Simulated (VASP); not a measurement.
# SnGeC in VASP: further runs, part 2 of 2

VASP 6.6.1. The steps go on from the part before.

### 4 Single point, PBE+D3(BJ), collinear spin

Contents of INCAR:

```
ALGO     = Normal         # electronic algorithm
DIPOL    = 0.5 0.5 0.271
EDIFF    = 1E-6           # SCF threshold, eV
ENCUT    = 520            # plane-wave cutoff, eV
GGA      = PE             # functional
GGA_COMPAT= F            
IDIPOL   = 3            
ISIF     = 2              # what is computed and relaxed
ISMEAR   = 0              # smearing method
ISPIN    = 2              # spin polarisation
IVDW     = 12             # dispersion correction
LASPH    = T              # aspherical terms in the spheres
LCHARG   = T              # write CHGCAR
LDIPOL   = T            
LELF     = T              # ELF
LORBIT   = 11             # projections on sites
LREAL    = F              # projectors in reciprocal space
LVACPOTAV= T            
LVHAR    = T            
LWAVE    = F              # write WAVECAR
MAGMOM   = 0 0 2          # initial moments
NBANDS   = 27             # bands
NELM     = 200            # most SCF steps
NELMDL   = -8           
PREC     = Accurate       # precision mode
SIGMA    = 0.05           # smearing width, eV
```

Contents of KPOINTS:

```
k-points
0
Gamma
  6 6 1
```

Contents of POSCAR:

```
SnGeC
1.0
    4.3384064002      0.0000000000      0.0000000000
   -2.1692032001      3.7571701546      0.0000000000
    0.0000000000      0.0000000000     17.7770937328
Ge Sn C
1 1 1
Direct
    0.3333333333      0.6666666667      0.2687218622
    0.6666666667      0.3333333333      0.2250086578
    1.1111111111     -0.1111111111      0.3199113319
```

Potentials or basis: VASP PAW PBE potentials, release 64 (Ge_d, Sn_d, C).

The run is started by

```
cat potpaw_PBE.64/Ge_d/POTCAR potpaw_PBE.64/Sn_d/POTCAR potpaw_PBE.64/C/POTCAR > POTCAR
mpirun -np 1 vasp_std > vasp.out
```

OUTCAR:

```text
EDIFF = 1E-6
   ENCUT = 520
   GGA = PE
   ISIF = 2
   ISMEAR = 0
   ISPIN = 2
   IVDW = 12
   LASPH = T
   LORBIT = 11
   LREAL = F
   NELM = 200
   NELMDL = -8
   PREC = Accurate
 IVDW          = 12

 ion  position               nearest neighbor table
   1  0.333  0.667  0.269-   3 1.90   2 2.62   2 2.62   2 2.62
   2  0.667  0.333  0.225-   1 2.62   1 2.62   1 2.62   3 2.78   3 2.78
   3  0.111  0.889  0.320-   1 1.90   2 2.78   2 2.78

  LATTYP: Found a hexagonal cell.
 ALAT       =     4.3384064002
 C/A-ratio  =     4.0976091433

  Lattice vectors:

 A1 = (   4.3384064002,   0.0000000000,   0.0000000000)
 A2 = (  -2.1692032001,   3.7571701546,   0.0000000000)
 A3 = (   0.0000000000,   0.0000000000,  17.7770937328)

Analysis of symmetry for initial positions (statically):
=====================================================================
 Subroutine PRICEL returns:
 Original cell was already a primitive cell.

 Routine SETGRP: Setting up the symmetry group for a
 hexagonal supercell.

 Subroutine GETGRP returns: Found  2 space group operations
 (whereof  2 operations were pure point group operations)
 out of a pool of 24 trial point group operations.

The static configuration has the point symmetry C_1h.

Analysis of symmetry for dynamics (positions and initial velocities):
=====================================================================
 Subroutine PRICEL returns:
 Original cell was already a primitive cell.

 Routine SETGRP: Setting up the symmetry group for a
 hexagonal supercell.

 Subroutine GETGRP returns: Found  2 space group operations
 (whereof  2 operations were pure point group operations)
 out of a pool of 24 trial point group operations.

The dynamic configuration has the point symmetry C_1h.

Analysis of structural, dynamic, and magnetic symmetry:
=====================================================================
 Subroutine PRICEL returns:
 Original cell was already a primitive cell.

 Routine SETGRP: Setting up the symmetry group for a
 hexagonal supercell.

 Subroutine GETGRP returns: Found  2 space group operations
 (whereof  2 operations were pure point group operations)
 out of a pool of 24 trial point group operations.

The overall configuration has the point symmetry C_1h.

 Subroutine INISYM returns: Found  2 space group operations
 (whereof  2 operations are pure point group operations),
 and found     1 'primitive' translations

----------------------------------------------------------------------------------------

                                     Primitive cell

  volume of cell :     289.7690

  direct lattice vectors                    reciprocal lattice vectors
     4.338406400  0.000000000  0.000000000     0.230499383  0.133078881  0.000000000
    -2.169203200  3.757170155  0.000000000     0.000000000  0.266157762  0.000000000
     0.000000000  0.000000000 17.777093733     0.000000000  0.000000000  0.056252164

  length of vectors
     4.338406400  4.338406400 17.777093733     0.266157762  0.266157762  0.056252164

  position of ions in fractional coordinates (direct lattice)
     0.333333333  0.666666667  0.268721862
     0.666666667  0.333333333  0.225008658
     0.111111111  0.888888889  0.319911332

  ion indices of the primitive-cell ions
[... 63 lines left out ...]
   NELM   =    200;   NELMIN=  2; NELMDL= -8     # of ELM steps
   EDIFF  = 0.1E-05   stopping-criterion for ELM
   LREAL  =      F    real-space projection
   EDIFFG = 0.1E-04   stopping-criterion for IOM
   NSW    =      0    number of steps for IOM
   IBRION =     -1    ionic relax: 0-MD 1-quasi-New 2-CG
   NFREE  =      0    steps in history (QN), initial steepest desc. (CG)
   ISIF   =      2    stress and relaxation
   ISYM   =      2    0-nonsym 1-usesym 2-fastsym
   POTIM  = 0.5000    time-step for ionic-motion
   TEBEG  =    0.0;   TEEND  =   0.0 temperature during run
   PSTRESS=    0.0 pullay stress
   NELECT =      32.0000    total number of electrons
   NUPDOWN=      -1.0000    fix difference up-down
   EMIN   =  10.00;   EMAX   =-10.00  energy-range for DOS
   EFERMI =   0.00;   METHOD = LEGACY
   ISMEAR =     0;   SIGMA  =   0.05  broadening in eV -4-tet -1-fermi 0-gaus
   EFERMI_NEDOS =   21; number of points for ismear=-14 and -15
   IALGO  =     38    algorithm
   IMIX   =      4    mixing-type and parameters
     AMIX     =   0.40;   BMIX     =  1.00
     AMIX_MAG =   1.60;   BMIX_MAG =  1.00
  volume/ion in A,a.u.               =      96.59       651.82
  Fermi-wavevector in a.u.,A,eV,Ry     =   0.785430  1.484248  8.393440  0.616900
  Thomas-Fermi vector in A             =   1.889764
   LORBIT       =     11    0 simple, 1 ext, 2 COOP (PROOUT), +10 PAW based schemes
   GGA     = PE    functional components
   LHFCALC =     F    Hartree Fock is set to
   AEXX    =    0.0000 exact exchange contribution
   IVDW    =    12    specifies the selected vdW correction
   LEPSILON=     F    determine dielectric tensor
   LRPA    =     F    only Hartree local field effects (RPA)
 spin polarized calculation
 Gauss-broadening in eV      SIGMA  =   0.05
  energy-cutoff  :      520.00
  volume of cell :      289.77
 maximum number of plane-waves:      7830
   NGX = 17   NGY = 17   NGZ = 67

 number of electron      32.0000011 magnetization      -0.0000366

 number of electron      32.0000011 magnetization       0.0000182

 dipolmoment           0.000000      0.000000      0.154642 electrons x Angstroem

 Free energy of the ion-electron system (eV)
  ---------------------------------------------------
  ext. energy  EPLUGINS =         0.00000000
  ---------------------------------------------------
  free energy    TOTEN  =       -12.09018393 eV

  energy without entropy =      -12.09018393  energy(sigma->0) =      -12.09018393

 E-fermi :  -2.7538     XC(G=0):  -2.8824

 val. band max:       -2.9714754923   @ k =   0.0000   0.0000   0.0000
 cond. band min:      -2.5096457329   @ k =  -0.1667   0.1667   0.0000
 fundamental gap:      0.4618297594
 Fermi energy:        -2.7537505031

 spin component 1

 k-point     1 :       0.0000    0.0000    0.0000
  band No.  band energies     occupation
      1     -27.5194      1.00000
      2     -27.5138      1.00000
      3     -27.4472      1.00000
      4     -27.4071      1.00000
      5     -27.3795      1.00000
      6     -24.3474      1.00000
[... 379 lines left out ...]
     26       5.2082      0.00000
     27       5.5862      0.00000
 Fermi energy:        -2.7537505031

 spin component 2

 k-point     1 :       0.0000    0.0000    0.0000
  band No.  band energies     occupation
      1     -27.5194      1.00000
      2     -27.5138      1.00000
      3     -27.4472      1.00000
      4     -27.4071      1.00000
      5     -27.3795      1.00000
      6     -24.3474      1.00000
[... 379 lines left out ...]
     26       5.2016      0.00000
     27       5.5711      0.00000

------------------------ aborting loop because EDIFF is reached ----------------------------------------

 Edisp (eV)   -0.40528

 E8    (eV) :    -0.1871

  FORCE on cell =-STRESS in cart. coord.  units (eV):
  Direction    XX          YY          ZZ          XY          YZ          ZX
  --------------------------------------------------------------------------------------
  -------------------------------------------------------------------------------------
  Total       0.28572     1.22953     0.21668     0.81736    -0.62875     1.08903
  in kB       1.57981     6.79826     1.19808     4.51931    -3.47646     6.02140
  external pressure =        3.19 kB  Pullay stress =        0.00 kB

 VOLUME and BASIS-vectors are now :
 -----------------------------------------------------------------------------
  energy-cutoff  :      520.00
  volume of cell :      289.77
      direct lattice vectors                 reciprocal lattice vectors
     4.338406400  0.000000000  0.000000000     0.230499383  0.133078881  0.000000000
    -2.169203200  3.757170155  0.000000000     0.000000000  0.266157762  0.000000000
     0.000000000  0.000000000 17.777093733     0.000000000  0.000000000  0.056252164

 POSITION                                       TOTAL-FORCE (eV/Angst)
 -----------------------------------------------------------------------------------
     -0.00000      2.50478      4.77709         0.377117     -0.217728      1.571134
      2.16920      1.25239      4.00000        -0.848958      0.490146     -0.988049
     -1.44614      3.33971      5.68709         0.471841     -0.272418     -0.583086
 -----------------------------------------------------------------------------------
    total drift:                                0.000045     -0.000027      0.000605

  FREE ENERGIE OF THE ION-ELECTRON SYSTEM (eV)
  ---------------------------------------------------
  free  energy   TOTEN  =       -12.4954637684 eV

  energy  without entropy=      -12.4954637684  energy(sigma->0) =      -12.49546377

 vacuum level on the upper side and lower side of the slab         3.110         1.392

 total charge

# of ion       s       p       d       tot
------------------------------------------
    1        1.190   1.191  10.059  12.440
    2        1.267   1.006   9.987  12.260
    3        0.999   1.135   0.000   2.134
--------------------------------------------------
tot          3.456   3.333  20.046  26.835

 magnetization (x)

# of ion       s       p       d       tot
------------------------------------------
    1       -0.000   0.000   0.000   0.000
    2       -0.000   0.000  -0.000   0.000
    3       -0.000  -0.000   0.000  -0.000
--------------------------------------------------
tot         -0.000  -0.000  -0.000  -0.000
```

Wall time 11 min (1 thread of Oxide Virtual Turin-like, shared host); peak memory 0.57 GiB.

What came out:

```
Free energy                                           : -12.4955 eV
Largest force                                         : 1.630 eV/Å
Band gap on the k mesh                                : 0.46 eV (least direct gap 0.75 eV)
Net moment                                            : 0.00 μB per cell
Valence electrons inside the program's atomic spheres : Ge 12.44; Sn 12.26; C 2.13
Dispersion energy per atom                            : -0.135 eV
```

Forces in eV/Å, atoms in the order of the input:
```
Ge   0.377 -0.218  1.571
Sn  -0.849  0.490 -0.988
C    0.472 -0.272 -0.583
```

Levels at points of the mesh, in eV from the valence-band top:
Spin up:
| k point | band 14 | band 15 | band 16 | band 17 | band 18 | band 19 |
| --- | --- | --- | --- | --- | --- | --- |
| (0.00, 0.00, 0.00) | -1.95 | -1.77 | 0.00 | 0.75 | 1.19 | 1.45 |
| (0.50, 0.00, 0.00) | -2.56 | -2.11 | -1.00 | 1.15 | 2.52 | 3.37 |
| (0.50, 0.50, 0.00) | -3.09 | -1.57 | -0.36 | 0.94 | 2.09 | 3.48 |
Spin down:
| k point | band 12 | band 13 | band 14 | band 15 | band 16 | band 17 | band 18 | band 19 | band 20 | band 21 |
| --- | --- | --- | --- | --- | --- | --- | --- | --- | --- | --- |
| (0.00, 0.00, 0.00) | -7.03 | -2.63 | -1.95 | -1.77 | 0.00 | 0.75 | 1.19 | 1.45 | 3.43 | 4.40 |
| (0.50, 0.00, 0.00) | -8.12 | -5.26 | -2.56 | -2.11 | -1.00 | 1.15 | 2.52 | 3.37 | 4.02 | 5.84 |
| (0.50, 0.50, 0.00) | -7.64 | -5.81 | -3.09 | -1.57 | -0.36 | 0.94 | 2.09 | 3.48 | 4.26 | 6.21 |

Caveat: spin-orbit coupling is left out, which moves the levels of the heavy elements.

### 5 Single point, PBE+D3(BJ), collinear spin

Contents of INCAR:

```
PREC = Accurate
ENCUT = 520
EDIFF = 1E-6
ISMEAR = 0
SIGMA = 0.05
LREAL = False
LASPH = True
NELM = 200
ALGO = Normal
ISIF = 2
LWAVE = False
LCHARG = False
ISPIN = 2
MAGMOM = 0 0 2
LORBIT = 11
LDIPOL = True
IDIPOL = 3
DIPOL = 0.5 0.5 0.324
GGA = PE
IVDW = 12
NBANDS = 27
GGA_COMPAT = False
NELMDL = -8
```

Contents of KPOINTS:

```
regular mesh
0
Gamma
  6 6 1
```

Changes to POSCAR since step 4:

```diff
@@ -10,2 +10,2 @@
     0.6666666667      0.3333333333      0.2250086578
-    1.1111111111     -0.1111111111      0.3199113319
+    0.5555555556      0.4444444444      0.4774173923
```

The run is started by

```
cat potpaw_PBE.64/Ge_d/POTCAR potpaw_PBE.64/Sn_d/POTCAR potpaw_PBE.64/C/POTCAR > POTCAR
mpirun -np 1 vasp_std > vasp.out
```

Run time: 12 min. Hardware: 1 thread of Oxide Virtual Turin-like, shared host; peak memory 0.56 GiB.

Results (log left out):

```
Free energy                                           : -9.3171 eV
Largest force                                         : 0.155 eV/Å
Net moment                                            : 2.11 μB per cell
Site moments                                          : Ge +0.01; Sn +0.01; C +0.99 μB
Valence electrons inside the program's atomic spheres : Ge 12.27; Sn 12.28; C 2.00
Dispersion energy per atom                            : -0.128 eV
```

Forces on the atoms (eV/Å):
```
Ge   0.028 -0.016  0.097
Sn  -0.011  0.006  0.057
C   -0.017  0.010 -0.154
```

Levels at points of the mesh, in eV from the Fermi level:
Spin up:
| k point | band 14 | band 15 | band 16 | band 17 | band 18 | band 19 | band 20 | band 21 |
| --- | --- | --- | --- | --- | --- | --- | --- | --- |
| (0.00, 0.00, 0.00) | -0.41 | -0.12 | -0.11 | 0.23 | 0.23 | 0.67 | 2.54 | 3.82 |
| (0.50, 0.00, 0.00) | -1.50 | -0.94 | -0.50 | -0.11 | 0.09 | 0.89 | 1.87 | 5.25 |
| (0.50, 0.50, 0.00) | -1.50 | -0.93 | -0.43 | -0.25 | 0.08 | 0.96 | 1.85 | 5.22 |
Spin down:
```tsv
k point	band 12	band 13	band 14	band 15	band 16	band 17	band 18	band 19
(0.00, 0.00, 0.00)	-6.08	-3.11	-0.10	-0.10	0.57	2.12	2.59	2.61
(0.50, 0.00, 0.00)	-6.44	-5.89	-1.49	-0.85	0.81	1.58	1.87	2.39
(0.50, 0.50, 0.00)	-6.44	-5.88	-1.49	-0.86	0.82	1.51	1.92	2.41
```

Caveat: spin-orbit coupling is left out, which moves the levels of the heavy elements.

### 6 The runs side by side

```csv
cell,gap on the mesh (eV),moment (μB),largest force (eV/Å)
"as given, atomic positions A",none,2.12,0.21
"as given, atomic positions B",0.36,0.00,3.47
"as given, atomic positions C",0.46,0.00,1.63
"as given, atomic positions D",none,2.11,0.16
```

Alike in all rows: task single point; level PBE+D3(BJ); potentials or basis VASP PAW PBE potentials, release 64 (Ge_d, Sn_d, C); spin collinear; k mesh 6 × 6 × 1; cutoff (eV) 520; smearing gaussian 0.05 eV.

Caveats: spin-orbit coupling is left out, which moves the levels of the heavy elements.

Total energies depend on the potentials used, so only differences within one code and one set of settings carry meaning.

The gap in the log of VASP goes by the Fermi energy; the results here count the filled bands.